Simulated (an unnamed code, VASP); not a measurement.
**Two plane-wave programs on InSb**

File POSCAR:

```
InSb
1.0
   -0.0173308186      3.2629622381      3.2954906530
    3.2629622381     -0.0173308186      3.2954906530
    3.2456314195      3.2456314195      0.0000000000
In Sb
1 1
Direct
   -0.0008696672     -0.0008696672      0.0008696672
    0.2508696672      0.2508696672      0.2491303328
```

INCAR.step1

```
ALGO     = Normal         # electronic algorithm
EDIFF    = 1E-5           # SCF threshold, eV
ENCUT    = 550            # plane-wave cutoff, eV
GGA      = PE             # functional
GGA_COMPAT= F            
ISMEAR   = 0              # smearing method
LASPH    = T              # aspherical terms in the spheres
LCHARG   = F              # write CHGCAR
LREAL    = F              # projectors in reciprocal space
LWAVE    = T              # write WAVECAR
NBANDS   = 16             # bands
NELM     = 120            # most SCF steps
PREC     = Accurate       # precision mode
SIGMA    = 0.01           # smearing width, eV
```

The input INCAR.step2:

```
ALGO     = Normal         # electronic algorithm
EDIFF    = 1E-6           # SCF threshold, eV
ENCUT    = 550            # plane-wave cutoff, eV
GGA_COMPAT= F            
ISIF     = 2              # what is computed and relaxed
ISMEAR   = 0              # smearing method
ISTART   = 1            
LASPH    = T              # aspherical terms in the spheres
LCHARG   = T              # write CHGCAR
LELF     = T              # ELF
LMIXTAU  = T            
LREAL    = F              # projectors in reciprocal space
LVHAR    = T            
LWAVE    = F              # write WAVECAR
METAGGA  = R2SCAN         # meta-GGA
NBANDS   = 16             # bands
NELM     = 120            # most SCF steps
PREC     = Accurate       # precision mode
SIGMA    = 0.01           # smearing width, eV
```

The input KPOINTS:

```
k-points
0
Gamma
  10 10 10
```

Input for the unnamed code:

```yaml
crystal:
  lattice:
    - [-0.0173308186, 3.2629622381, 3.295490653]
    - [3.2629622381, -0.0173308186, 3.295490653]
    - [3.2456314195, 3.2456314195, 0.0]
  atoms:
    - { symbol: In, position: [-0.0008696672, -0.0008696672, 0.0008696672] }
    - { symbol: Sb, position: [0.2508696672, 0.2508696672, 0.2491303328] }
basis:
  ecutwfc: 500
kpoints:
  mp_grid: { grid: [10, 10, 10] }
  band_path:
    path:
      - [0.0, 0.0, 0.0]
      - [0.0, 0.0, 0.0]
      - [0.4134314542, 0.4134314542, 0.0]
      - [0.0, 0.4069720516, 0.4069720516]
      - [0.5, 0.5, 0.5]
      - [0.0, 0.0, 0.5]
      - [0.0043831424, 0.0043831424, 0.0087662848]
      - [-0.0043831424, -0.0043831424, -0.0087662848]
      - [0.0043831424, 0.0043831424, 0.0087662848]
      - [-0.0043831424, -0.0043831424, -0.0087662848]
    npoints: 1
hamiltonian:
  xc: r2scan
  pseudopotentials: { kind: paw, paw: { folder: soft_1 } }
scf:
  occupations: { method: gaussian, width: 0.01 }
  n_extra_bands: 5
output:
  forces: true
  stress: true
  eigenvalues: true
```

Alike in both runs: task single point; functional r2SCAN; k mesh 10 × 10 × 10; occupations gaussian, width 0.01 eV; no spin polarisation.

|  | VASP | unnamed code |
| --- | --- | --- |
| version | VASP 6.6.1 | unnamed code |
| potentials or method | VASP PAW PBE potentials, release 64 (In_d, Sb) | scalar-relativistic, plane waves, PAW |
| plane-wave cutoff (eV) | 550 | 500 |
| valence electrons in the cell | 18 | 28 |

```csv
,VASP,unnamed code,unnamed code less VASP
gap on the k mesh at the Fermi level (eV),0.01,0.01,-0.001
least direct gap on the mesh (eV),0.01,0.01,-0.001
pressure (GPa),0.2,0.2,+0.04
"traceless stress, the component that is largest in VASP (GPa)",0.31,0.31,-0.001
```

VASP's potentials were made for PBE, not for r2SCAN. VASP's potentials hold 18 valence electrons a cell and the unnamed code's 28, so a difference there can come from the potentials and not from the codes.

Spin-orbit coupling is off throughout.

Time and hardware:

|  | unnamed code | VASP |
| --- | --- | --- |
| wall time | 12 s | not given |
| run on | 4 threads | 1 core |
| processor | Intel Xeon Platinum 8375C (Ice Lake) | virtual AMD Turin |
| launch command | `dft run input.yaml --threads 4 --pin off --max-ram 10240MiB --backend cpu --events-out ev --progress --plain --runs-dir out` | `mpirun -np 1 vasp_std > vasp.out` |

Each time is that of a single run on a shared host, so it is rough. A run may also have computed things that aren't shown. The unnamed code was a development build. These times show the scale of the cost.
